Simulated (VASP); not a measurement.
# Al16HRu8 (a cell with a defect) in VASP: single point with PBE

Aim: the single point of Al16HRu8 (a cell with a defect) with PBE.

Program: VASP 6.6.1. These are calculated values, not measurements. Logs are shortened: lines on timing, memory, paths and dates and some standing lists are left out, and cuts for length are marked.

### 1 The cell of the first run

The cell holds a defect, 25 atoms: a = 6.242 Å, b = 6.242 Å, c = 8.444 Å, α = 90.00°, β = 90.00°, γ = 90.00°.

### 2 Single point, PBE

INCAR reads:

```
SYSTEM = Al16HRu8
ALGO     = Normal         ! electronic algorithm
EDIFF    = 1E-6           ! SCF threshold, eV
ENCUT    = 400            ! plane-wave cutoff, eV
GGA      = PE             ! functional
GGA_COMPAT= .False.      
ISIF     = 2              ! what is computed and relaxed
ISMEAR   = -1             ! smearing method
LASPH    = .True.         ! aspherical terms in the spheres
LCHARG   = .False.        ! write CHGCAR
LREAL    = .False.        ! projectors in reciprocal space
LWAVE    = .False.        ! write WAVECAR
NBANDS   = 98             ! bands
NELM     = 120            ! most SCF steps
PREC     = Accurate       ! precision mode
SIGMA    = 0.05           ! smearing width, eV
```

KPOINTS reads:

```
k-points
0
Gamma
  2 2 2
  0 0 0
```

POSCAR reads:

```
Al16HRu8
1.0
    6.2416860000      0.0000000000      0.0000000000
    0.0000000000      6.2416860000      0.0000000000
    0.0000000000      0.0000000000      8.4436110000
Al Ru H
16 8 1
Direct
   -0.0111151414     -0.0003983231      0.6558579343
    0.0012211576     -0.0003609007      0.3402572817
    0.5110838226     -0.0003997071      0.6558558778
    0.4987484048     -0.0003611387      0.3402551376
   -0.0008814262      0.4996290589      0.6611550749
    0.0030620045      0.4996058851      0.3412692491
    0.2499841097      0.2476467797      0.1615811582
    0.2499864272      0.2244644056      0.8333795021
    0.5008497719      0.4996296002      0.6611539954
    0.4969067618      0.4996058823      0.3412683560
    0.7499852742      0.2510055852      0.1633705586
    0.7499833700      0.2499470476      0.8429740809
    0.2499841165      0.7516026218      0.1616062069
    0.2499856926      0.7747509256      0.8333932867
    0.7499852726      0.7482400404      0.1633871369
    0.7499838389      0.7492879662      0.8429952911
   -0.0009547963     -0.0003796759      0.0034385443
    0.5009247677     -0.0003799349      0.0034400917
   -0.0005779708      0.4996160958      0.0006230770
    0.2499847980      0.2485962192      0.5037256607
    0.5005470316      0.4996160037      0.0006239523
    0.7499837933      0.2510657913      0.4978484627
    0.2499844581      0.7506411368      0.5037110348
    0.7499842045      0.7481708238      0.4978296230
    0.2499843567      0.4995814111      0.9052429253
```

Potentials or basis: VASP PAW PBE potentials, release 64 (Al, Ru_pv, H).

Launch:

```sh
$ cat potpaw_PBE.64/Al/POTCAR potpaw_PBE.64/Ru_pv/POTCAR potpaw_PBE.64/H/POTCAR > POTCAR
$ mpirun -np 1 vasp_std > vasp.out
```

OUTCAR:

```text
SYSTEM = Al16HRu8
   EDIFF = 1E-6
   ENCUT = 400
   GGA = PE
   ISIF = 2
   ISMEAR = -1
   LASPH = .True.
   LREAL = .False.
   NELM = 120
   PREC = Accurate

 ion  position               nearest neighbor table
   1  0.989  1.000  0.656-  24 2.54  22 2.54  23 2.59  20 2.59   8 2.62  14 2.62   2 2.67  16 2.68
                            12 2.68  17 2.94   3 2.98   5 3.12   5 3.12   3 3.26
   2  0.001  1.000  0.340-  22 2.59  24 2.59  20 2.59  23 2.59  13 2.66   7 2.66   1 2.67  11 2.67
                            15 2.67  17 2.84   4 3.11   6 3.12   6 3.12   4 3.14
   3  0.511  1.000  0.656-  24 2.54  22 2.54  23 2.59  20 2.59   8 2.62  14 2.62   4 2.67  16 2.68
                            12 2.68  18 2.94   1 2.98   9 3.12   9 3.12   1 3.26
   4  0.499  1.000  0.340-  22 2.59  24 2.59  20 2.59  23 2.59  13 2.66   7 2.66   3 2.67  11 2.67
                            15 2.67  18 2.84   2 3.11  10 3.12  10 3.12   2 3.14
   5  0.999  0.500  0.661-  23 2.58  20 2.58  22 2.59  24 2.59  12 2.68  16 2.68   6 2.70  14 2.74
                             8 2.74  19 2.87   9 3.11   1 3.12   1 3.12   9 3.13
   6  0.003  0.500  0.341-  22 2.58  24 2.58  20 2.59  23 2.59   7 2.67  13 2.67  11 2.68  15 2.68
                             5 2.70  19 2.88  10 3.08   2 3.12   2 3.12  10 3.16
   7  0.250  0.248  0.162-  17 2.58  18 2.58  21 2.60  19 2.60   4 2.66   2 2.66  10 2.67   6 2.67
                             8 2.77  20 2.89  13 3.10  11 3.12  11 3.12  13 3.15
   8  0.250  0.224  0.833-  25 1.82  18 2.55  17 2.55   3 2.62   1 2.62  21 2.72  19 2.72   9 2.74
                             5 2.74   7 2.77  20 2.79  14 2.81  12 3.13  12 3.13
   9  0.501  0.500  0.661-  23 2.58  20 2.58  22 2.59  24 2.59  12 2.68  16 2.68  10 2.70  14 2.74
[... 5 lines left out ...]
  12  0.750  0.250  0.843-  21 2.57  19 2.57  18 2.59  17 2.59   1 2.68   3 2.68   5 2.68   9 2.68
                            11 2.71  22 2.91  16 3.12  16 3.12   8 3.13   8 3.13
  13  0.250  0.752  0.162-  18 2.58  17 2.58  21 2.60  19 2.60   4 2.66   2 2.66  10 2.67   6 2.67
                            14 2.78  23 2.89   7 3.10  15 3.12  15 3.12   7 3.15
  14  0.250  0.775  0.833-  25 1.82  17 2.55  18 2.55   3 2.62   1 2.62  21 2.72  19 2.72   9 2.74
                             5 2.74  13 2.78  23 2.79   8 2.81  16 3.13  16 3.13
  15  0.750  0.748  0.163-  18 2.59  17 2.59  19 2.59  21 2.59   4 2.67   2 2.67   6 2.68  10 2.68
                            16 2.71  24 2.82  11 3.10  13 3.12  13 3.12  11 3.14
  16  0.750  0.749  0.843-  21 2.57  19 2.57  18 2.59  17 2.59   1 2.68   3 2.68   5 2.68   9 2.68
                            15 2.71  24 2.91  12 3.12  12 3.12  14 3.13  14 3.13
  17  0.999  1.000  0.003-   8 2.55  14 2.55   7 2.58  13 2.58  16 2.59  12 2.59  11 2.59  15 2.59
                             2 2.84   1 2.94  18 3.11  19 3.12  19 3.12  18 3.13
  18  0.501  1.000  0.003-   8 2.55  14 2.55   7 2.58  13 2.58  16 2.59  12 2.59  11 2.59  15 2.59
                             4 2.84   3 2.94  17 3.11  21 3.12  21 3.12  17 3.13
  19  0.999  0.500  0.001-  25 1.76  16 2.57  12 2.57  11 2.59  15 2.59   7 2.60  13 2.60  14 2.72
                             8 2.72   5 2.87   6 2.88  21 3.11  17 3.12  17 3.12  21 3.13
  20  0.250  0.249  0.504-   9 2.58   5 2.58   6 2.59  10 2.59   3 2.59   1 2.59   2 2.59   4 2.59
                             8 2.79   7 2.89  23 3.11  22 3.12  22 3.12  23 3.13
  21  0.501  0.500  0.001-  25 1.76  16 2.57  12 2.57  11 2.59  15 2.59   7 2.60  13 2.60  14 2.72
                             8 2.72   9 2.87  10 2.88  19 3.11  18 3.12  18 3.12  19 3.13
  22  0.750  0.251  0.498-   3 2.54   1 2.54  10 2.58   6 2.58   2 2.59   4 2.59   9 2.59   5 2.59
                            11 2.82  12 2.91  24 3.10  20 3.12  20 3.12  24 3.14
  23  0.250  0.751  0.504-   9 2.58   5 2.58   6 2.59  10 2.59   3 2.59   1 2.59   2 2.59   4 2.59
                            14 2.79  13 2.89  20 3.11  24 3.12  24 3.12  20 3.13
  24  0.750  0.748  0.498-   3 2.54   1 2.54   6 2.58  10 2.58   2 2.59   4 2.59   9 2.59   5 2.59
                            15 2.82  16 2.91  22 3.10  23 3.12  23 3.12  22 3.14
  25  0.250  0.500  0.905-  19 1.76  21 1.76   8 1.82  14 1.82

  LATTYP: Found a simple tetragonal cell.
 ALAT       =     6.2416860000
 C/A-ratio  =     1.3527772784

  Lattice vectors:

 A1 = (   6.2416860000,   0.0000000000,   0.0000000000)
 A2 = (   0.0000000000,   6.2416860000,   0.0000000000)
 A3 = (   0.0000000000,   0.0000000000,   8.4436110000)

Analysis of symmetry for initial positions (statically):
=====================================================================
 Subroutine PRICEL returns:
 Original cell was already a primitive cell.

 Routine SETGRP: Setting up the symmetry group for a
 simple tetragonal supercell.

 Subroutine GETGRP returns: Found  2 space group operations
 (whereof  1 operations were pure point group operations)
 out of a pool of 16 trial point group operations.

The static configuration has the point symmetry C_1 .
 The point group associated with its full space group is C_1h.

Analysis of symmetry for dynamics (positions and initial velocities):
=====================================================================
 Subroutine PRICEL returns:
 Original cell was already a primitive cell.

 Routine SETGRP: Setting up the symmetry group for a
[... 104 lines left out ...]
 ===========================================

 Found      8 irreducible k-points:

 Following reciprocal coordinates:
            Coordinates               Weight
  0.000000  0.000000  0.000000      1.000000
  0.500000  0.000000  0.000000      1.000000
  0.000000  0.500000  0.000000      1.000000
  0.500000  0.500000  0.000000      1.000000
  0.000000  0.000000  0.500000      1.000000
  0.500000  0.000000  0.500000      1.000000
  0.000000  0.500000  0.500000      1.000000
  0.500000  0.500000  0.500000      1.000000
   k-points           NKPTS =      8   k-points in BZ     NKDIM =      8   number of bands    NBANDS=     98
   number of dos      NEDOS =    301   number of ions     NIONS =     25
   total plane-waves  NPLWV =  98784
   dimension x,y,z NGX =    42 NGY =   42 NGZ =   56
   dimension x,y,z NGXF=    84 NGYF=   84 NGZF=  112
   ions per type =              16   8   1
   NGX,Y,Z   is equivalent  to a cutoff of  11.19, 11.19, 11.03 a.u.
   NGXF,Y,Z  is equivalent  to a cutoff of  22.37, 22.37, 22.05 a.u.
 SYSTEM =  Al16HRu8
   PREC   = accura    normal or accurate (medium, high low for compatibility)
   ISTART =      0    job   : 0-new  1-cont  2-samecut
   ICHARG =      2    charge: 1-file 2-atom 10-const
   ISPIN  =      1    spin polarized calculation?
   LNONCOLLINEAR =      F non collinear calculations
   LSORBIT =      F    spin-orbit coupling
   LASPH  =      T    aspherical Exc in radial PAW
   ENCUT  =  400.0 eV  29.40 Ry    5.42 a.u.  10.18 10.18 13.77*2*pi/ulx,y,z
   NELM   =    120;   NELMIN=  2; NELMDL= -5     # of ELM steps
   EDIFF  = 0.1E-05   stopping-criterion for ELM
   LREAL  =      F    real-space projection
   EDIFFG = 0.1E-04   stopping-criterion for IOM
   NSW    =      0    number of steps for IOM
   IBRION =     -1    ionic relax: 0-MD 1-quasi-New 2-CG
   NFREE  =      0    steps in history (QN), initial steepest desc. (CG)
   ISIF   =      2    stress and relaxation
   ISYM   =      2    0-nonsym 1-usesym 2-fastsym
   POTIM  = 0.5000    time-step for ionic-motion
   TEBEG  =    0.0;   TEEND  =   0.0 temperature during run
   PSTRESS=    0.0 pullay stress
   NELECT =     161.0000    total number of electrons
   NUPDOWN=      -1.0000    fix difference up-down
   EMIN   =  10.00;   EMAX   =-10.00  energy-range for DOS
   EFERMI =   0.00;   METHOD = LEGACY
   ISMEAR =    -1;   SIGMA  =   0.05  broadening in eV -4-tet -1-fermi 0-gaus
   EFERMI_NEDOS =   21; number of points for ismear=-14 and -15
   IALGO  =     38    algorithm
   IMIX   =      4    mixing-type and parameters
     AMIX     =   0.40;   BMIX     =  1.00
     AMIX_MAG =   1.60;   BMIX_MAG =  1.00
  volume/ion in A,a.u.               =      13.16        88.80
  Fermi-wavevector in a.u.,A,eV,Ry     =   1.290148  2.438026 22.646641  1.664481
  Thomas-Fermi vector in A             =   2.421997
   LORBIT       =      0    0 simple, 1 ext, 2 COOP (PROOUT), +10 PAW based schemes
   GGA     = PE    functional components
   LHFCALC =     F    Hartree Fock is set to
   AEXX    =    0.0000 exact exchange contribution
   IVDW    =     0    specifies the selected vdW correction
   LEPSILON=     F    determine dielectric tensor
   LRPA    =     F    only Hartree local field effects (RPA)
 non-spin polarized calculation
  energy-cutoff  :      400.00
  volume of cell :      328.95
 maximum number of plane-waves:      6016
 NGX is ok and might be reduce to    42
   NGX = 21   NGY = 21   NGZ = 27

 number of electron     160.9999950 magnetization

 Free energy of the ion-electron system (eV)
  ---------------------------------------------------
  ext. energy  EPLUGINS =         0.00000000
  ---------------------------------------------------
  free energy    TOTEN  =      -151.24950641 eV

  energy without entropy =     -151.14812364  energy(sigma->0) =     -151.19881502

 E-fermi :  10.9045     XC(G=0): -11.9532

 val. band max:       10.8737783716   @ k =   0.0000   0.0000   0.5000
 cond. band min:      10.9263622718   @ k =   0.5000   0.5000   0.0000
 fundamental gap:      0.0525839002
 Fermi energy:        10.9045477496

 k-point     1 :       0.0000    0.0000    0.0000
  band No.  band energies     occupation
      1     -32.2214      2.00000
      2     -32.1108      2.00000
      3     -32.1039      2.00000
      4     -32.0971      2.00000
      5     -32.0897      2.00000
      6     -32.0873      2.00000
[... 749 lines left out ...]
     91      13.0160      0.00000
     92      13.0199      0.00000
 [bands above 92 left out]

------------------------ aborting loop because EDIFF is reached ----------------------------------------

  FORCE on cell =-STRESS in cart. coord.  units (eV):
  Direction    XX          YY          ZZ          XY          YZ          ZX
  --------------------------------------------------------------------------------------
  -------------------------------------------------------------------------------------
  Total       13.1886180     14.5501250      7.4413905      0.0000000      0.0010241      0.0000000
  in kB       64.2359011     70.8671969     36.2437083      0.0000000      0.0049877      0.0000000
  external PRESSURE =      57.1156021 kB  Pullay stress =       0.0000000 kB

 VOLUME and BASIS-vectors are now :
 -----------------------------------------------------------------------------
  energy-cutoff  :      400.00
  volume of cell :      328.95
      direct lattice vectors                 reciprocal lattice vectors
     6.241686000  0.000000000  0.000000000     0.160213122  0.000000000  0.000000000
     0.000000000  6.241686000  0.000000000     0.000000000  0.160213122  0.000000000
     0.000000000  0.000000000  8.443611000     0.000000000  0.000000000  0.118432742

 POSITION                                       TOTAL-FORCE (eV/Angst)
 -----------------------------------------------------------------------------------
      6.17231      6.23920      5.53781        -0.002155      0.000308      0.009225
      0.00762      6.23943      2.87300        -0.002816     -0.000417     -0.004836
      3.19002      6.23919      5.53779         0.002155      0.000308      0.009225
      3.11303      6.23943      2.87298         0.002816     -0.000417     -0.004836
      6.23618      3.11853      5.58254         0.000486     -0.000198      0.003696
      0.01911      3.11838      2.88154        -0.012755      0.000288      0.005561
[... 17 lines left out ...]
      4.68117      4.66985      4.20348         0.000000     -0.002214      0.000525
      1.56032      3.11823      7.64352         0.000000      0.000917     -0.004806
 -----------------------------------------------------------------------------------
    total drift:                               -0.008316     -0.000358      0.000502

  FREE ENERGIE OF THE ION-ELECTRON SYSTEM (eV)
  ---------------------------------------------------
  free  energy   TOTEN  =      -151.2495064100 eV

  energy  without entropy=     -151.1481236368  energy(sigma->0) =     -151.19881502
```

Run time: 4.5 min. Hardware: 1 thread of Intel Xeon 8259CL, shared host; peak memory 0.37 GiB.

What came out:

```yaml
Free_energy: -151.2495 eV
Pressure: 5.7 GPa
Largest_force: 0.017 eV/Å
Band_gap_on_the_k_mesh: zero (an odd number of electrons rules out a gap without spin polarisation)
```

Forces on the atoms (eV/Å):
```
Al  -0.002  0.000  0.009
Al  -0.003  0.000 -0.005
Al   0.002  0.000  0.009
Al   0.003  0.000 -0.005
Al   0.000  0.000  0.004
Al  -0.013  0.000  0.006
Al   0.000 -0.006  0.004
Al   0.000 -0.015  0.007
Al   0.000  0.000  0.004
Al   0.013  0.000  0.006
Al   0.000 -0.007  0.009
Al   0.000 -0.004 -0.007
Al   0.000  0.006  0.003
Al   0.000  0.015  0.008
Al   0.000  0.007  0.009
Al   0.000  0.004 -0.008
Ru   0.004  0.000 -0.013
Ru  -0.004  0.000 -0.013
Ru   0.003  0.000 -0.008
Ru   0.000  0.001 -0.004
Ru  -0.003  0.000 -0.008
Ru   0.000  0.002  0.000
Ru   0.000 -0.002 -0.004
Ru   0.000 -0.002  0.001
H    0.000  0.001 -0.005
```

Levels at points of the mesh, in eV from the Fermi level:
| k point | band 76 | band 77 | band 78 | band 79 | band 80 | band 81 | band 82 | band 83 | band 84 | band 85 |
| --- | --- | --- | --- | --- | --- | --- | --- | --- | --- | --- |
| (0.00, 0.00, 0.00) | -1.57 | -1.21 | -1.18 | -0.93 | -0.50 | -0.03 | 0.06 | 0.21 | 0.28 | 0.29 |
| (0.50, 0.00, 0.00) | -1.46 | -1.40 | -1.38 | -1.38 | -1.36 | 0.02 | 0.06 | 0.39 | 0.41 | 0.42 |
| (0.00, 0.50, 0.00) | -1.50 | -1.44 | -1.42 | -1.38 | -1.35 | 0.06 | 0.10 | 0.24 | 0.39 | 0.41 |
| (0.50, 0.50, 0.00) | -1.75 | -0.25 | -0.22 | -0.19 | -0.12 | 0.02 | 0.02 | 0.05 | 0.08 | 1.72 |
| (0.00, 0.00, 0.50) | -1.68 | -1.20 | -1.19 | -0.81 | -0.76 | -0.03 | 0.06 | 0.26 | 0.33 | 0.35 |
| (0.50, 0.00, 0.50) | -1.83 | -0.71 | -0.63 | -0.59 | -0.58 | 0.25 | 0.27 | 0.28 | 0.30 | 0.80 |
| (0.00, 0.50, 0.50) | -1.85 | -0.98 | -0.67 | -0.65 | -0.60 | 0.11 | 0.27 | 0.27 | 0.28 | 0.79 |
| (0.50, 0.50, 0.50) | -1.56 | -1.55 | -1.54 | -1.54 | -1.53 | 0.83 | 0.85 | 0.90 | 0.92 | 0.95 |

Caveat: the k points lie up to 0.50 Å⁻¹ apart, too coarse for converged energies and pressures of a metal.

The gap in the log of VASP goes by the Fermi energy; the results here count the filled bands.